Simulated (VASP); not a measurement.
# Ge (Im-3m) in VASP: single point with PBEsol

Aim: the single point of Ge with PBEsol.

Program: VASP 6.6.1. These are calculated values, not measurements. Logs are shortened: lines on timing, memory, paths and dates and some standing lists are left out, and cuts for length are marked.

### 1 The cell of the first run

The structure is cubic, space group Im-3m (No. 229). Conventional cell: a = 3.319 Å, b = 3.319 Å, c = 3.319 Å, α = 90.00°, β = 90.00°, γ = 90.00°. Ge (site symmetry m-3m) has 14 Ge at 2.87 to 3.32 Å within 3.8 Å.

This isn't the form of Ge at room conditions, which is diamond.

### 2 Single point, PBEsol

Input file INCAR:

```
PREC = Accurate
ENCUT = 500
EDIFF = 1E-6
ISMEAR = -1
SIGMA = 0.1
LREAL = F
LASPH = T
NELM = 120
ALGO = Normal
ISIF = 2
LWAVE = F
LCHARG = F
GGA = PS
NBANDS = 13
GGA_COMPAT = F
```

Input file KPOINTS:

```
regular mesh
0
Gamma
  21 21 21
```

Input file POSCAR:

```
Ge
1.0
   -1.6596496272      1.6596496272      1.6596496272
    1.6596496272     -1.6596496272      1.6596496272
    1.6596496272      1.6596496272     -1.6596496272
Ge
1
Direct
    0.0000000000      0.0000000000      0.0000000000
```

Potentials or basis: VASP PAW PBE potentials, release 64 (Ge_d).

On the command line:

```sh
$ cat potpaw_PBE.64/Ge_d/POTCAR > POTCAR
$ mpirun -np 1 vasp_std > vasp.out
```

OUTCAR:

```text
PREC = Accurate
   ENCUT = 500
   EDIFF = 1E-6
   ISMEAR = -1
   LREAL = F
   LASPH = T
   NELM = 120
   ISIF = 2
   GGA = PS

 ion  position               nearest neighbor table
   1  0.000  0.000  0.000-

  LATTYP: Found a body centered cubic cell.
 ALAT       =     3.3192992544

  Lattice vectors:

 A1 = (  -1.6596496272,   1.6596496272,   1.6596496272)
 A2 = (   1.6596496272,  -1.6596496272,   1.6596496272)
 A3 = (   1.6596496272,   1.6596496272,  -1.6596496272)

Analysis of symmetry for initial positions (statically):
=====================================================================
 Subroutine PRICEL returns:
 Original cell was already a primitive cell.

 Routine SETGRP: Setting up the symmetry group for a
 body centered cubic supercell.

 Subroutine GETGRP returns: Found 48 space group operations
 (whereof 48 operations were pure point group operations)
 out of a pool of 48 trial point group operations.

The static configuration has the point symmetry O_h .

Analysis of symmetry for dynamics (positions and initial velocities):
=====================================================================
 Subroutine PRICEL returns:
 Original cell was already a primitive cell.

 Routine SETGRP: Setting up the symmetry group for a
 body centered cubic supercell.

 Subroutine GETGRP returns: Found 48 space group operations
 (whereof 48 operations were pure point group operations)
 out of a pool of 48 trial point group operations.

The dynamic configuration has the point symmetry O_h .

 Subroutine INISYM returns: Found 48 space group operations
 (whereof 48 operations are pure point group operations),
 and found     1 'primitive' translations

----------------------------------------------------------------------------------------

                                     Primitive cell

  volume of cell :      18.2856

  direct lattice vectors                    reciprocal lattice vectors
    -1.659649627  1.659649627  1.659649627     0.000000000  0.301268407  0.301268407
     1.659649627 -1.659649627  1.659649627     0.301268407  0.000000000  0.301268407
     1.659649627  1.659649627 -1.659649627     0.301268407  0.301268407  0.000000000

  length of vectors
     2.874597477  2.874597477  2.874597477     0.426057868  0.426057868  0.426057868

  position of ions in fractional coordinates (direct lattice)
     0.000000000  0.000000000  0.000000000

  ion indices of the primitive-cell ions
   primitive index   ion index
                 1           1
[... 74 lines left out ...]
   EDIFFG = 0.1E-04   stopping-criterion for IOM
   NSW    =      0    number of steps for IOM
   IBRION =     -1    ionic relax: 0-MD 1-quasi-New 2-CG
   NFREE  =      0    steps in history (QN), initial steepest desc. (CG)
   ISIF   =      2    stress and relaxation
   ISYM   =      2    0-nonsym 1-usesym 2-fastsym
   POTIM  = 0.5000    time-step for ionic-motion
   TEBEG  =    0.0;   TEEND  =   0.0 temperature during run
   PSTRESS=    0.0 pullay stress
   NELECT =      14.0000    total number of electrons
   NUPDOWN=      -1.0000    fix difference up-down
   EMIN   =  10.00;   EMAX   =-10.00  energy-range for DOS
   EFERMI =   0.00;   METHOD = LEGACY
   ISMEAR =    -1;   SIGMA  =   0.10  broadening in eV -4-tet -1-fermi 0-gaus
   EFERMI_NEDOS =   21; number of points for ismear=-14 and -15
   IALGO  =     38    algorithm
   IMIX   =      4    mixing-type and parameters
     AMIX     =   0.40;   BMIX     =  1.00
     AMIX_MAG =   1.60;   BMIX_MAG =  1.00
  volume/ion in A,a.u.               =      18.29       123.40
  Fermi-wavevector in a.u.,A,eV,Ry     =   1.497664  2.830175 30.517839  2.242998
  Thomas-Fermi vector in A             =   2.609523
   LORBIT       =      0    0 simple, 1 ext, 2 COOP (PROOUT), +10 PAW based schemes
   GGA     = PS    functional components
   LHFCALC =     F    Hartree Fock is set to
   AEXX    =    0.0000 exact exchange contribution
   IVDW    =     0    specifies the selected vdW correction
   LEPSILON=     F    determine dielectric tensor
   LRPA    =     F    only Hartree local field effects (RPA)
 non-spin polarized calculation
  energy-cutoff  :      500.00
  volume of cell :       18.29
 maximum number of plane-waves:       478
 NGX is ok and might be reduce to    24

 number of electron      14.0000012 magnetization

 Free energy of the ion-electron system (eV)
  ---------------------------------------------------
  ext. energy  EPLUGINS =         0.00000000
  ---------------------------------------------------
  free energy    TOTEN  =        -4.66353049 eV

  energy without entropy =       -4.64657022  energy(sigma->0) =       -4.65505035

 E-fermi :   6.9582     XC(G=0): -11.5980

 val. band max:        6.9470221927   @ k =  -0.2381   0.3810   0.0952
 cond. band min:       6.9784791065   @ k =  -0.2381   0.3810   0.0476
 fundamental gap:      0.0314569138
 Fermi energy:         6.9581905662

 k-point     1 :       0.0000    0.0000    0.0000
  band No.  band energies     occupation
      1     -17.6948      2.00000
      2     -17.6948      2.00000
      3     -17.6948      2.00000
      4     -17.5996      2.00000
      5     -17.5996      2.00000
      6      -6.4481      2.00000
      7      16.4630      0.00000
      8      16.4630      0.00000
      9      16.4630      0.00000
     10      22.1908      0.00000
     11      22.1908      0.00000
     12      22.1908      0.00000
     13      24.0970      0.00000
[... 354 lines left out ...]
  band No.  band energies     occupation
      1     -17.7062      2.00000
      2     -17.6826      2.00000
      3     -17.6205      2.00000
      4     -17.6134      2.00000
      5     -17.6013      2.00000
      6      -4.7286      2.00000
      7       9.3332      0.00000
      8      12.1133      0.00000
      9      14.3255      0.00000
     10      18.8158      0.00000
     11      19.9480      0.00000
     12      22.4928      0.00000
     13      26.0808      0.00000

 [... further k-points ...]
[... 5 lines left out ...]
  --------------------------------------------------------------------------------------
  -------------------------------------------------------------------------------------
  Total       -0.0122150     -0.0122150     -0.0122150      0.0000000      0.0000000     -0.0000000
  in kB       -1.0702703     -1.0702703     -1.0702703      0.0000000      0.0000000     -0.0000000
  external PRESSURE =      -1.0702703 kB  Pullay stress =       0.0000000 kB

 VOLUME and BASIS-vectors are now :
 -----------------------------------------------------------------------------
  energy-cutoff  :      500.00
  volume of cell :       18.29
      direct lattice vectors                 reciprocal lattice vectors
    -1.659649627  1.659649627  1.659649627     0.000000000  0.301268407  0.301268407
     1.659649627 -1.659649627  1.659649627     0.301268407  0.000000000  0.301268407
     1.659649627  1.659649627 -1.659649627     0.301268407  0.301268407  0.000000000

 POSITION                                       TOTAL-FORCE (eV/Angst)
 -----------------------------------------------------------------------------------
      0.00000      0.00000      0.00000        -0.000000     -0.000000     -0.000000
 -----------------------------------------------------------------------------------
    total drift:                                0.000000      0.000000     -0.000000

  FREE ENERGIE OF THE ION-ELECTRON SYSTEM (eV)
  ---------------------------------------------------
  free  energy   TOTEN  =        -4.6635304874 eV

  energy  without entropy=       -4.6465702201  energy(sigma->0) =       -4.65505035
```

OSZICAR:

```text
N       E                     dE             d eps       ncg     rms          rms(c)
DAV:   1     0.604679969363E+02    0.60468E+02   -0.69342E+03  8301   0.294E+03
DAV:   2     0.459922992000E+00   -0.60008E+02   -0.57246E+02  7916   0.412E+02
DAV:   3    -0.462079346618E+01   -0.50807E+01   -0.50460E+01  8437   0.684E+01
DAV:   4    -0.468476330288E+01   -0.63970E-01   -0.63958E-01  8731   0.824E+00
DAV:   5    -0.468536713434E+01   -0.60383E-03   -0.60383E-03  8584   0.879E-01    0.122E+00
DAV:   6    -0.466953527266E+01    0.15832E-01   -0.12599E-02  9406   0.250E+00    0.647E-01
DAV:   7    -0.466382446685E+01    0.57108E-02   -0.64318E-03  9251   0.140E+00    0.798E-02
DAV:   8    -0.466352515113E+01    0.29932E-03   -0.53437E-04  9176   0.539E-01    0.253E-02
DAV:   9    -0.466352990024E+01   -0.47491E-05   -0.61103E-06  8391   0.260E-02    0.567E-03
DAV:  10    -0.466353048745E+01   -0.58721E-06   -0.13095E-07  6088   0.723E-03
   1 F= -.46635305E+01 E0= -.46550504E+01  d E =-.169603E-01
```

stdout:

```text
POSCAR found type information on POSCAR Ge
 POSCAR found :  1 types and       1 ions
 scaLAPACK will be used
 -----------------------------------------------------------------------------
|                                                                             |
|                                                                             |
|     You enforced a specific xc type in the INCAR file but a different       |
|     I HOPE YOU KNOW WHAT YOU ARE DOING!                                     |
|                                                                             |
 -----------------------------------------------------------------------------

 LDA part: xc-table for (Slater+PW92), standard interpolation
 POSCAR, INCAR and KPOINTS ok, starting setup
 FFT: planning ... GRIDC
 FFT: planning ... GRID_SOFT
 FFT: planning ... GRID
 WAVECAR not read
 entering main loop
```

Run time: 32 s. Hardware: 1 thread of Intel Xeon 8481C, shared host; peak memory 0.18 GiB.

Results:

| Property | Result |
| --- | --- |
| Free energy | -4.6635 eV |
| Pressure | -0.1 GPa |
| Band gap on the k mesh | zero (bands 7 and 8 overlap by 12.63 eV) |

Levels at points of the mesh, in eV from the Fermi level:
```
           k point  band 5  band 6  band 7  band 8  band 9  band 10
(0.00, 0.00, 0.00)  -24.56  -13.41    9.50    9.50    9.50    15.23
```

Caveat: the PAW data sets were made with another functional, which shifts forces and pressure a little.

The gap in the log of VASP goes by the Fermi energy; the results here count the filled bands.